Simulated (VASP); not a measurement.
Write the native input for VASP 6.6.1 that does the following.

```
Task                   : single point
Functional             : PBE
Potentials or basis    : VASP PAW PBE potentials, release 64 (Pt, O, Se)
Cutoff                 : 520 eV
k mesh                 : 6 × 6 × 1
Occupations            : gaussian, width 0.01 eV
Spin                   : no spin polarisation
Dipole correction      : yes
Further INCAR settings : ALGO = Normal; EDIFF = 1e-07; NBANDS = 18
```

The structure of PtSeO lies in POSCAR:

```
PtSeO
1.0
    3.4379100751      0.0000000000      0.0000000000
   -1.7189550376      2.9773174610      0.0000000000
    0.0000000000      0.0000000000     29.2963762120
Pt O Se
1 1 1
Direct
    0.0000000000      0.0000000000      0.3114578267
    0.3333333333      0.6666666667      0.3434677413
    0.6666666667      0.3333333333      0.2666901228
```

These files were run (other wordings do the same):

INCAR

```
SYSTEM = PtSeO
PREC     = Accurate       ! precision mode
ENCUT    = 520            ! plane-wave cutoff, eV
EDIFF    = 1E-7           ! SCF threshold, eV
ISMEAR   = 0              ! smearing method
SIGMA    = 0.01           ! smearing width, eV
LREAL    = .FALSE.        ! projectors in reciprocal space
LASPH    = .TRUE.         ! aspherical terms in the spheres
NELM     = 60             ! most SCF steps
ALGO     = Normal         ! electronic algorithm
ISIF     = 2              ! what is computed and relaxed
LWAVE    = .FALSE.        ! write WAVECAR
LCHARG   = .FALSE.        ! write CHGCAR
LDIPOL   = .TRUE.       
IDIPOL   = 3            
DIPOL    = 0.5 0.5 0.307
GGA      = PE             ! functional
NBANDS   = 18             ! bands
```

KPOINTS

```
Automatic mesh
0
G
  6 6 1
  0 0 0
```

Potentials or basis: VASP PAW PBE potentials, release 64 (Pt, O, Se).

Launch:

```sh
$ cat potpaw_PBE.64/Pt/POTCAR potpaw_PBE.64/O/POTCAR potpaw_PBE.64/Se/POTCAR > POTCAR
$ mpirun -np 1 vasp_std > vasp.out
```

It gave:

The largest force is 0.338 eV/Å and the band gap on the k mesh is 0.82 eV, indirect (least direct gap 1.19 eV).

Caveat: spin-orbit coupling is left out, which moves the levels of the heavy elements.

Run time: 87 s on 1 thread of Intel(R) Xeon(R) Platinum 8375C CPU @ 2.90GHz (Ice Lake) (shared host), peak memory 0.44 GiB.
